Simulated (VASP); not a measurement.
# BN in VASP: a series of runs

The runs below take BN through single point, with r2SCAN.

Everything below comes from runs of VASP 6.6.1. Logs are shortened: lines on timing, memory, paths and dates and some standing lists are left out, and cuts for length are marked.

**1. The cell of the first run**

The cell holds a slab with vacuum, 2 atoms: a = 2.457 Å, b = 2.457 Å, c = 28.000 Å, α = 90.00°, β = 90.00°, γ = 120.00°.

**2. Single point, r2SCAN**

The input, POSCAR:

```
BN
1.0
    2.4570000000      0.0000000000      0.0000000000
   -1.2285000000      2.1278244171      0.0000000000
    0.0000000000      0.0000000000     28.0000000000
B N
1 1
Direct
    0.3333333333      0.6666666667      0.5153035714
    0.6666666667      0.3333333333      0.4846964286
```

The input, INCAR.step1:

```
SYSTEM = BN
PREC = Accurate
ENCUT = 580
ISMEAR = 0
SIGMA = 0.02
LREAL = .False.
LASPH = .True.
NELM = 120
LDIPOL = .True.
IDIPOL = 3
DIPOL = 0.5 0.5 0.500
NBANDS = 11
GGA = PE
ALGO = Normal
EDIFF = 1E-5
LWAVE = .True.
LCHARG = .False.
GGA_COMPAT = .False.
NELMDL = -8
```

The input, INCAR.step2:

```
SYSTEM = BN
PREC = Accurate
ENCUT = 580
EDIFF = 1E-6
ISMEAR = 0
SIGMA = 0.02
LREAL = .False.
LASPH = .True.
NELM = 120
ALGO = Normal
ISIF = 2
LWAVE = .False.
LCHARG = .True.
LDIPOL = .True.
IDIPOL = 3
DIPOL = 0.5 0.5 0.500
METAGGA = R2SCAN
LMIXTAU = .True.
LELF = .True.
LVHAR = .True.
LVACPOTAV = .True.
NBANDS = 11
ISTART = 1
GGA_COMPAT = .False.
```

The input, KPOINTS:

```
regular mesh
0
Gamma
  12 12 1
  0 0 0
```

Potentials or basis: VASP PAW PBE potentials, release 64 (B, N).

Started as:

```sh
$ cat potpaw_PBE.64/B/POTCAR potpaw_PBE.64/N/POTCAR > POTCAR
$ cp INCAR.step1 INCAR
$ mpirun -np 1 vasp_std > vasp.out
$ cp INCAR.step2 INCAR
$ mpirun -np 1 vasp_std > vasp.out
```

OUTCAR:

```text
SYSTEM = BN
   PREC = Accurate
   ENCUT = 580
   EDIFF = 1E-6
   ISMEAR = 0
   LREAL = .False.
   LASPH = .True.
   NELM = 120
   ISIF = 2
   METAGGA = R2SCAN
   ISTART = 1

 ion  position               nearest neighbor table
   1  0.333  0.667  0.515-   2 1.66   2 1.66   2 1.66
   2  0.667  0.333  0.485-   1 1.66   1 1.66   1 1.66

  LATTYP: Found a hexagonal cell.
 ALAT       =     2.4570000000
 C/A-ratio  =    11.3960113960

  Lattice vectors:

 A1 = (   2.4570000000,   0.0000000000,   0.0000000000)
 A2 = (  -1.2285000000,   2.1278244171,   0.0000000000)
 A3 = (   0.0000000000,   0.0000000000,  28.0000000000)

Analysis of symmetry for initial positions (statically):
=====================================================================
 Subroutine PRICEL returns:
 Original cell was already a primitive cell.

 Routine SETGRP: Setting up the symmetry group for a
 hexagonal supercell.

 Subroutine GETGRP returns: Found  6 space group operations
 (whereof  6 operations were pure point group operations)
 out of a pool of 24 trial point group operations.

The static configuration has the point symmetry C_3v.

Analysis of symmetry for dynamics (positions and initial velocities):
=====================================================================
 Subroutine PRICEL returns:
 Original cell was already a primitive cell.

 Routine SETGRP: Setting up the symmetry group for a
 hexagonal supercell.

 Subroutine GETGRP returns: Found  6 space group operations
 (whereof  6 operations were pure point group operations)
 out of a pool of 24 trial point group operations.

The dynamic configuration has the point symmetry C_3v.

 Subroutine INISYM returns: Found  6 space group operations
 (whereof  6 operations are pure point group operations),
 and found     1 'primitive' translations

----------------------------------------------------------------------------------------

                                     Primitive cell

  volume of cell :     146.3858

  direct lattice vectors                    reciprocal lattice vectors
     2.457000000  0.000000000  0.000000000     0.407000407  0.234981795  0.000000000
    -1.228500000  2.127824417  0.000000000     0.000000000  0.469963589  0.000000000
     0.000000000  0.000000000 28.000000000     0.000000000  0.000000000  0.035714286

  length of vectors
     2.457000000  2.457000000 28.000000000     0.469963589  0.469963589  0.035714286

  position of ions in fractional coordinates (direct lattice)
     0.333333333  0.666666667  0.515303571
     0.666666667  0.333333333  0.484696429

  ion indices of the primitive-cell ions
   primitive index   ion index
                 1           1
                 2           2

----------------------------------------------------------------------------------------

 KPOINTS: regular mesh

Automatic generation of k-mesh.
 Grid dimensions read from file:
 generate k-points for:   12   12    1

 Generating k-lattice:

  Cartesian coordinates                     Fractional coordinates (reciprocal lattice)
     0.033916701  0.019581816  0.000000000     0.083333333  0.000000000  0.000000000
     0.000000000  0.039163632  0.000000000     0.000000000  0.083333333  0.000000000
     0.000000000  0.000000000  0.035714286     0.000000000  0.000000000  1.000000000

  Length of vectors
     0.039163632  0.039163632  0.035714286

  Shift w.r.t. Gamma in fractional coordinates (k-lattice)
     0.000000000  0.000000000  0.000000000

 Subroutine IBZKPT returns following result:
 ===========================================

 Found     19 irreducible k-points:

 Following reciprocal coordinates:
            Coordinates               Weight
  0.000000  0.000000  0.000000      1.000000
  0.083333  0.000000  0.000000      6.000000
  0.166667  0.000000  0.000000      6.000000
  0.250000  0.000000  0.000000      6.000000
  0.333333  0.000000  0.000000      6.000000
  0.416667  0.000000  0.000000      6.000000
[... 11 lines left out ...]
  0.333333  0.250000  0.000000     12.000000
  0.333333  0.333333  0.000000      2.000000
   k-points           NKPTS =     19   k-points in BZ     NKDIM =     19   number of bands    NBANDS=     11
   number of dos      NEDOS =    301   number of ions     NIONS =      2
   total plane-waves  NPLWV =  89600
   dimension x,y,z NGX =    20 NGY =   20 NGZ =  224
   dimension x,y,z NGXF=    40 NGYF=   40 NGZF=  448
   ions per type =               1   1
   NGX,Y,Z   is equivalent  to a cutoff of  13.53, 13.53, 13.30 a.u.
   NGXF,Y,Z  is equivalent  to a cutoff of  27.06, 27.06, 26.60 a.u.
 SYSTEM =  BN
   PREC   = accura    normal or accurate (medium, high low for compatibility)
   ISTART =      1    job   : 0-new  1-cont  2-samecut
   ICHARG =      0    charge: 1-file 2-atom 10-const
   ISPIN  =      1    spin polarized calculation?
   LNONCOLLINEAR =      F non collinear calculations
   LSORBIT =      F    spin-orbit coupling
   LASPH  =      T    aspherical Exc in radial PAW
   ENCUT  =  580.0 eV  42.63 Ry    6.53 a.u.   4.82  4.82 54.98*2*pi/ulx,y,z
   NELM   =    120;   NELMIN=  2; NELMDL=  0     # of ELM steps
   EDIFF  = 0.1E-05   stopping-criterion for ELM
   LREAL  =      F    real-space projection
   EDIFFG = 0.1E-04   stopping-criterion for IOM
   NSW    =      0    number of steps for IOM
   IBRION =     -1    ionic relax: 0-MD 1-quasi-New 2-CG
   NFREE  =      0    steps in history (QN), initial steepest desc. (CG)
   ISIF   =      2    stress and relaxation
   ISYM   =      2    0-nonsym 1-usesym 2-fastsym
   POTIM  = 0.5000    time-step for ionic-motion
   TEBEG  =    0.0;   TEEND  =   0.0 temperature during run
   PSTRESS=    0.0 pullay stress
   NELECT =       8.0000    total number of electrons
   NUPDOWN=      -1.0000    fix difference up-down
   EMIN   =  10.00;   EMAX   =-10.00  energy-range for DOS
   EFERMI =   0.00;   METHOD = LEGACY
   ISMEAR =     0;   SIGMA  =   0.02  broadening in eV -4-tet -1-fermi 0-gaus
   EFERMI_NEDOS =   21; number of points for ismear=-14 and -15
   IALGO  =     38    algorithm
   IMIX   =      4    mixing-type and parameters
     AMIX     =   0.40;   BMIX     =  1.00
     AMIX_MAG =   1.60;   BMIX_MAG =  1.00
  volume/ion in A,a.u.               =      73.19       493.93
  Fermi-wavevector in a.u.,A,eV,Ry     =   0.621258  1.174007  5.251321  0.385961
  Thomas-Fermi vector in A             =   1.680698
   LORBIT       =      0    0 simple, 1 ext, 2 COOP (PROOUT), +10 PAW based schemes
   METAGGA = R2SCAN    functional components
   LHFCALC =     F    Hartree Fock is set to
   AEXX    =    0.0000 exact exchange contribution
   IVDW    =     0    specifies the selected vdW correction
   LEPSILON=     F    determine dielectric tensor
   LRPA    =     F    only Hartree local field effects (RPA)
 non-spin polarized calculation
 Gauss-broadening in eV      SIGMA  =   0.02
  energy-cutoff  :      580.00
  volume of cell :      146.39
 maximum number of plane-waves:      4684
 NGX is ok and might be reduce to    20
   NGX =  9   NGY =  9   NGZ =109

 number of electron       8.0000000 magnetization

 dipolmoment           0.000000      0.000000     -0.080481 electrons x Angstroem

 Free energy of the ion-electron system (eV)
  ---------------------------------------------------
  ext. energy  EPLUGINS =         0.00000000
  ---------------------------------------------------
  free energy    TOTEN  =       -13.91596295 eV

  energy without entropy =      -13.91566849  energy(sigma->0) =      -13.91581572

 E-fermi :  -4.3795     XC(G=0):  -1.7974

 val. band max:       -4.4469846164   @ k =   0.1667   0.0000   0.0000
 cond. band min:      -4.3658599030   @ k =   0.0833   0.0833   0.0000
 fundamental gap:      0.0811247133
 Fermi energy:        -4.3795412588

 k-point     1 :       0.0000    0.0000    0.0000
  band No.  band energies     occupation
      1     -23.5115      2.00000
      2     -11.9762      2.00000
      3      -5.2152      2.00000
      4      -3.5762      0.00000
      5      -3.5762      0.00000
      6      -0.4642      0.00000
      7       0.1749      0.00000
      8       1.0847      0.00000
      9       2.2262      0.00000
     10       2.6544      0.00000
     11       2.9937      0.00000

 k-point     2 :       0.0833    0.0000    0.0000
  band No.  band energies     occupation
      1     -23.3458      2.00000
      2     -11.7932      2.00000
      3      -5.0875      2.00000
      4      -4.3021      0.00000
      5      -3.8283      0.00000
      6      -0.2397      0.00000
      7       0.4038      0.00000
      8       1.3126      0.00000
      9       2.4549      0.00000
     10       2.8757      0.00000
     11       3.2200      0.00000

 k-point     3 :       0.1667    0.0000    0.0000
  band No.  band energies     occupation
      1     -22.8563      2.00000
      2     -11.2554      2.00000
      3      -6.1785      2.00000
      4      -4.6245      2.00000
      5      -4.4470      2.00000
      6       0.4308      0.00000
      7       1.0896      0.00000
      8       1.9948      0.00000
      9       3.1404      0.00000
     10       3.5198      0.00000
     11       3.8886      0.00000

 k-point     4 :       0.2500    0.0000    0.0000
  band No.  band energies     occupation
      1     -22.0724      2.00000
      2     -10.4210      2.00000
      3      -8.3960      2.00000
      4      -5.1718      2.00000
      5      -4.0600      0.00000
      6       1.5292      0.00000
      7       2.2271      0.00000
      8       3.1121      0.00000
      9       3.7239      0.00000
     10       4.2815      0.00000
     11       4.7609      0.00000

 k-point     5 :       0.3333    0.0000    0.0000
  band No.  band energies     occupation
      1     -21.0697      2.00000
      2     -10.7947      2.00000
      3      -9.1375      2.00000
      4      -5.8000      2.00000
      5      -3.5712      0.00000
      6       2.3429      0.00000
      7       3.2421      0.00000
      8       3.8491      0.00000
      9       4.7256      0.00000
     10       5.8558      0.00000
     11       6.2233      0.00000
[... 141 lines left out ...]
 k-point    16 :       0.4167    0.1667    0.0000
  band No.  band energies     occupation
      1     -19.2615      2.00000
      2     -12.8358      2.00000
      3      -8.5175      2.00000
      4      -7.0876      2.00000
      5      -3.3166      0.00000
      6       1.6087      0.00000
      7       5.2888      0.00000
      8       7.8295      0.00000
      9       8.2191      0.00000
     10       8.7824      0.00000
     11       9.0654      0.00000

 k-point    17 :       0.2500    0.2500    0.0000
  band No.  band energies     occupation
      1     -19.7587      2.00000
      2     -11.5224      2.00000
      3      -9.2211      2.00000
      4      -7.6221      2.00000
      5      -3.0457      0.00000
      6       2.3469      0.00000
      7       4.3039      0.00000
      8       5.8117      0.00000
      9       6.3972      0.00000
     10       7.2708      0.00000
     11       8.3927      0.00000

 k-point    18 :       0.3333    0.2500    0.0000
  band No.  band energies     occupation
      1     -19.0870      2.00000
      2     -12.1474      2.00000
      3      -9.9995      2.00000
      4      -6.9403      2.00000
      5      -2.9303      0.00000
      6       1.4124      0.00000
      7       4.6805      0.00000
      8       7.8289      0.00000
      9       8.6336      0.00000
     10       9.2713      0.00000
     11       9.6308      0.00000

 k-point    19 :       0.3333    0.3333    0.0000
  band No.  band energies     occupation
      1     -18.8340      2.00000
      2     -11.6579      2.00000
      3     -11.1114      2.00000
      4      -6.6842      2.00000
      5      -2.7239      0.00000
      6       0.9504      0.00000
      7       4.6919      0.00000
      8       9.5468      0.00000
      9       9.7875      0.00000
     10      10.3830      0.00000
     11      10.7161      0.00000

------------------------ aborting loop because EDIFF is reached ----------------------------------------

  FORCE on cell =-STRESS in cart. coord.  units (eV):
  Direction    XX          YY          ZZ          XY          YZ          ZX
  --------------------------------------------------------------------------------------
  -------------------------------------------------------------------------------------
  Total        0.0584776      0.0584776     -7.9326475     -0.0000000      0.0000000      0.0000000
  in kB        0.6400315      0.6400315    -86.8219950     -0.0000000      0.0000000      0.0000000
  external PRESSURE =     -28.5139773 kB  Pullay stress =       0.0000000 kB

 VOLUME and BASIS-vectors are now :
 -----------------------------------------------------------------------------
  energy-cutoff  :      580.00
  volume of cell :      146.39
      direct lattice vectors                 reciprocal lattice vectors
     2.457000000  0.000000000  0.000000000     0.407000407  0.234981795  0.000000000
    -1.228500000  2.127824417  0.000000000     0.000000000  0.469963589  0.000000000
     0.000000000  0.000000000 28.000000000     0.000000000  0.000000000  0.035714286

 POSITION                                       TOTAL-FORCE (eV/Angst)
 -----------------------------------------------------------------------------------
     -0.00000      1.41855     14.42850         0.000000     -0.000000     -9.239599
      1.22850      0.70927     13.57150        -0.000000      0.000000      9.239599
 -----------------------------------------------------------------------------------
    total drift:                                0.000000     -0.000001     -0.000107

  FREE ENERGIE OF THE ION-ELECTRON SYSTEM (eV)
  ---------------------------------------------------
  free  energy   TOTEN  =       -13.9159629493 eV

  energy  without entropy=      -13.9156684906  energy(sigma->0) =      -13.91581572

 vacuum level on the upper side and lower side of the slab        -0.235         2.547
```

It took 2 min on 1 thread of AMD EPYC 9R45 (Zen 5), shared host; peak memory 0.28 GiB.

Results:

```
Free energy            : -13.9160 eV
Largest force          : 9.240 eV/Å
Band gap on the k mesh : zero (band 4 reaches -3.58 eV, above the bottom of band 5 at -4.45 eV)
```

Forces in eV/Å, atoms in the order of the input:
```
B    0.000  0.000 -9.240
N    0.000  0.000  9.240
```

Levels at points of the mesh, in eV from the Fermi level:
| k point | band 1 | band 2 | band 3 | band 4 | band 5 | band 6 | band 7 | band 8 |
| --- | --- | --- | --- | --- | --- | --- | --- | --- |
| (0.00, 0.00, 0.00) | -19.13 | -7.60 | -0.84 | 0.80 | 0.80 | 3.92 | 4.55 | 5.46 |
| (0.50, 0.00, 0.00) | -15.18 | -8.95 | -3.04 | -1.98 | 0.60 | 5.81 | 10.97 | 11.21 |

Caveat: the PAW data sets were made with another functional, which shifts forces and pressure a little.

**3. Single point, r2SCAN**

The input, POSCAR:

```
BN
1.0
    2.4570000000      0.0000000000      0.0000000000
   -1.2285000000      2.1278244171      0.0000000000
    0.0000000000      0.0000000000     28.0000000000
B N
1 1
Direct
    0.3333333333      0.6666666667      0.5025535714
    0.6666666667      0.3333333333      0.4974464286
```

The input, INCAR.step1:

```
  PREC = Accurate
  ENCUT = 580
  ISMEAR = 0
  SIGMA = 0.02
  LREAL = F
  LASPH = T
  NELM = 120
  LDIPOL = T
  IDIPOL = 3
  DIPOL = 0.5 0.5 0.500
  NBANDS = 11
  GGA = PE
  ALGO = Normal
  EDIFF = 1E-5
  LWAVE = T
  LCHARG = F
  GGA_COMPAT = F
  NELMDL = -8
```

The input, INCAR.step2:

```
  PREC = Accurate
  ENCUT = 580
  EDIFF = 1E-6
  ISMEAR = 0
  SIGMA = 0.02
  LREAL = F
  LASPH = T
  NELM = 120
  ALGO = Normal
  ISIF = 2
  LWAVE = F
  LCHARG = T
  LDIPOL = T
  IDIPOL = 3
  DIPOL = 0.5 0.5 0.500
  METAGGA = R2SCAN
  LMIXTAU = T
  LELF = T
  LVHAR = T
  LVACPOTAV = T
  NBANDS = 11
  ISTART = 1
  GGA_COMPAT = F
```

The input, KPOINTS:

```
regular mesh
0
Gamma
  12 12 1
```

Potentials or basis: VASP PAW PBE potentials, release 64 (B, N).

Started as:

```sh
$ cat potpaw_PBE.64/B/POTCAR potpaw_PBE.64/N/POTCAR > POTCAR
$ cp INCAR.step1 INCAR
$ mpirun -np 1 vasp_std > vasp.out
$ cp INCAR.step2 INCAR
$ mpirun -np 1 vasp_std > vasp.out
```

It took 1.9 min on 1 thread of AMD EPYC 9R45 (Zen 5), shared host; peak memory 0.29 GiB.

Results (log left out):

- Free energy: -19.0636 eV
- Largest force: 2.169 eV/Å
- Band gap on the k mesh: 4.73 eV, indirect (least direct gap 5.41 eV)
- Ionisation potential of the upper face: 5.35 eV

Forces in eV/Å, atoms in the order of the input:
```
B    0.000  0.000 -2.169
N    0.000  0.000  2.169
```

Levels at points of the mesh, in eV from the valence-band top:
```csv
k point,band 1,band 2,band 3,band 4,band 5,band 6,band 7,band 8
"(0.00, 0.00, 0.00)",-18.98,-5.66,-1.13,-1.13,4.73,5.59,6.15,6.63
"(0.50, 0.00, 0.00)",-15.60,-9.41,-4.20,-0.95,5.34,10.98,13.13,13.48
```

Caveat: the PAW data sets were made with another functional, which shifts forces and pressure a little.

**4. Single point, r2SCAN**

The input, POSCAR:

```
BN
1.0
    2.4570000000      0.0000000000      0.0000000000
   -1.2285000000      2.1278244171      0.0000000000
    0.0000000000      0.0000000000     28.0000000000
B N
1 1
Direct
    0.3333333333      0.6666666667      0.5076607143
    0.6666666667      0.3333333333      0.4923392857
```

The input, INCAR.step1:

```
SYSTEM = BN
PREC     = Accurate       ! precision mode
ENCUT    = 580            ! plane-wave cutoff, eV
ISMEAR   = 0              ! smearing method
SIGMA    = 0.02           ! smearing width, eV
LREAL    = .False.        ! projectors in reciprocal space
LASPH    = .True.         ! aspherical terms in the spheres
NELM     = 120            ! most SCF steps
LDIPOL   = .True.       
IDIPOL   = 3            
DIPOL    = 0.5 0.5 0.500
NBANDS   = 11             ! bands
GGA      = PE             ! functional
ALGO     = Normal         ! electronic algorithm
EDIFF    = 1E-5           ! SCF threshold, eV
LWAVE    = .True.         ! write WAVECAR
LCHARG   = .False.        ! write CHGCAR
GGA_COMPAT= .False.      
NELMDL   = -8
```

The input, INCAR.step2:

```
SYSTEM = BN
PREC     = Accurate       ! precision mode
ENCUT    = 580            ! plane-wave cutoff, eV
EDIFF    = 1E-6           ! SCF threshold, eV
ISMEAR   = 0              ! smearing method
SIGMA    = 0.02           ! smearing width, eV
LREAL    = .False.        ! projectors in reciprocal space
LASPH    = .True.         ! aspherical terms in the spheres
NELM     = 120            ! most SCF steps
ALGO     = Normal         ! electronic algorithm
ISIF     = 2              ! what is computed and relaxed
LWAVE    = .False.        ! write WAVECAR
LCHARG   = .True.         ! write CHGCAR
LDIPOL   = .True.       
IDIPOL   = 3            
DIPOL    = 0.5 0.5 0.500
METAGGA  = R2SCAN         ! meta-GGA
LMIXTAU  = .True.       
LELF     = .True.         ! ELF
LVHAR    = .True.       
LVACPOTAV= .True.       
NBANDS   = 11             ! bands
ISTART   = 1            
GGA_COMPAT= .False.
```

The input, KPOINTS:

```
Automatic mesh
0
Gamma
  12 12 1
  0 0 0
```

Started as:

```sh
$ cat potpaw_PBE.64/B/POTCAR potpaw_PBE.64/N/POTCAR > POTCAR
$ cp INCAR.step1 INCAR
$ mpirun -np 1 vasp_std > vasp.out
$ cp INCAR.step2 INCAR
$ mpirun -np 1 vasp_std > vasp.out
```

It took 2.1 min on 1 thread of AMD EPYC 9R45 (Zen 5), shared host; peak memory 0.29 GiB.

Results (log left out):

* Free energy: -17.8136 eV
* Largest force: 6.595 eV/Å
* Band gap on the k mesh: 3.07 eV, direct

Forces on the atoms (eV/Å):
```
B    0.000  0.000 -6.595
N    0.000  0.000  6.595
```

Levels at points of the mesh, in eV from the valence-band top:
```tsv
k point	band 1	band 2	band 3	band 4	band 5	band 6	band 7	band 8
(0.00, 0.00, 0.00)	-18.65	-5.64	0.00	0.00	3.07	4.67	5.28	6.20
(0.50, 0.00, 0.00)	-15.08	-8.87	-3.05	-1.00	3.93	10.02	12.33	12.74
```

Caveat: the PAW data sets were made with another functional, which shifts forces and pressure a little.
